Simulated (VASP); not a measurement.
Si18N24O (a cell with a defect): single point with PBE

The system is Si18N24O (a cell with a defect).

```
CELL_PARAMETERS angstrom
7.66339 0.00000 0.00000
-3.83169 6.63669 0.00000
0.00000 0.00000 8.77842
ATOMIC_POSITIONS crystal
Si 0.23537 0.83368 0.25211
Si 0.41084 0.23829 0.08394
Si 0.82906 0.60131 0.08398
Si 0.17375 0.40636 0.24988
Si 0.59064 0.76782 0.25211
Si 0.76644 0.17529 0.08395
Si 0.20418 0.82937 0.58387
Si 0.40609 0.24271 0.42108
Si 0.84158 0.61196 0.43266
Si 0.15308 0.43299 0.58390
Si 0.59522 0.77584 0.58388
Si 0.76440 0.18040 0.41654
Si 0.23548 0.83372 0.91566
Si 0.40616 0.24274 0.74682
Si 0.84167 0.61189 0.73535
Si 0.17381 0.40639 0.91787
Si 0.59071 0.76779 0.91562
Si 0.76444 0.18032 0.75136
N 0.33046 0.66863 0.24851
N 0.67127 0.33936 0.08398
N 0.97179 0.68034 0.25296
N 0.30343 0.97646 0.08388
N 0.66998 0.70411 0.08392
N 0.33398 0.30693 0.24820
N 0.02929 0.33021 0.08387
N 0.69515 0.03044 0.25003
N 0.34050 0.68660 0.58384
N 0.66670 0.34299 0.41509
N 0.98834 0.56929 0.58397
N 0.30494 0.97946 0.41507
N 0.66048 0.69511 0.41623
N 0.32561 0.31343 0.58390
N 0.02776 0.31893 0.40913
N 0.70143 0.03873 0.58390
N 0.33061 0.66866 0.91906
N 0.66681 0.34298 0.75298
N 0.97192 0.68023 0.91502
N 0.30483 0.97945 0.75275
N 0.66065 0.69516 0.75157
N 0.33424 0.30712 0.91964
N 0.02782 0.31864 0.75866
N 0.69508 0.03035 0.91779
O 0.97242 0.84668 0.58389
```

```yaml
Program: VASP 6.6.1
Task: single point
Functional: PBE
Potentials_or_basis: VASP PAW PBE potentials, release 64 (Si, N, O)
Cutoff: 520 eV
k_mesh: 1 × 1 × 1, shifted
Occupations: fermi-dirac, width 0.01 eV
Spin: no spin polarisation
Dipole_correction: no
Charge: -2
Mended: yes
Further_INCAR_settings: LREAL = Auto; ALGO = Normal; EDIFF = 1e-06; NBANDS = 126; ISYM = -1; NELECT = 200.0
```

The largest force is 0.073 eV/Å.

Forces in eV/Å, atoms in the order of the input:
```
Si  -0.003 -0.006 -0.005
Si   0.004 -0.003  0.000
Si  -0.004 -0.001 -0.001
Si   0.002 -0.001 -0.002
Si  -0.002  0.006 -0.003
Si   0.001  0.005  0.001
Si   0.070  0.020 -0.001
Si   0.003 -0.005 -0.011
Si  -0.012 -0.024 -0.034
Si   0.004 -0.017  0.001
Si   0.003  0.012  0.000
Si   0.009 -0.003 -0.001
Si  -0.004 -0.004  0.003
Si   0.003 -0.006  0.010
Si  -0.013 -0.024  0.034
Si   0.004  0.000  0.001
Si   0.000  0.005  0.004
Si   0.009 -0.002  0.002
N   -0.002 -0.003  0.000
N   -0.001 -0.002  0.000
N    0.005  0.005 -0.004
N    0.000  0.001  0.000
N   -0.003  0.002  0.000
N   -0.003  0.000  0.002
N    0.004  0.001  0.000
N    0.002 -0.005  0.001
N   -0.003  0.001  0.000
N   -0.003 -0.005  0.003
N   -0.011  0.013  0.000
N   -0.008  0.004  0.003
N    0.002  0.007  0.007
N   -0.001  0.000  0.000
N   -0.005  0.005  0.001
N    0.000 -0.006  0.000
N   -0.002 -0.003  0.001
N   -0.003 -0.005 -0.003
N    0.005  0.005  0.003
N   -0.008  0.005 -0.003
N    0.002  0.006 -0.008
N   -0.003  0.000 -0.001
N   -0.006  0.005 -0.001
N    0.001 -0.004  0.000
O   -0.033  0.020 -0.001
```

Levels at points of the mesh, in eV from the Fermi level:
```csv
k point,band 97,band 98,band 99,band 100,band 101,band 102,band 103,band 104
"(0.25, 0.25, 0.25)",-0.90,-0.81,-0.74,-0.30,3.53,4.13,4.26,4.48
```

It took 3 min on 1 thread of Intel(R) Xeon(R) Platinum 8259CL CPU @ 2.50GHz (Skylake/Cascade Lake), with other jobs on the host, peak memory 0.54 GiB.

Caveat: the cell carries a net charge on a neutralising background, which shifts energy and pressure; the cell is charged against a uniform background, so pressure and absolute levels hang on convention.
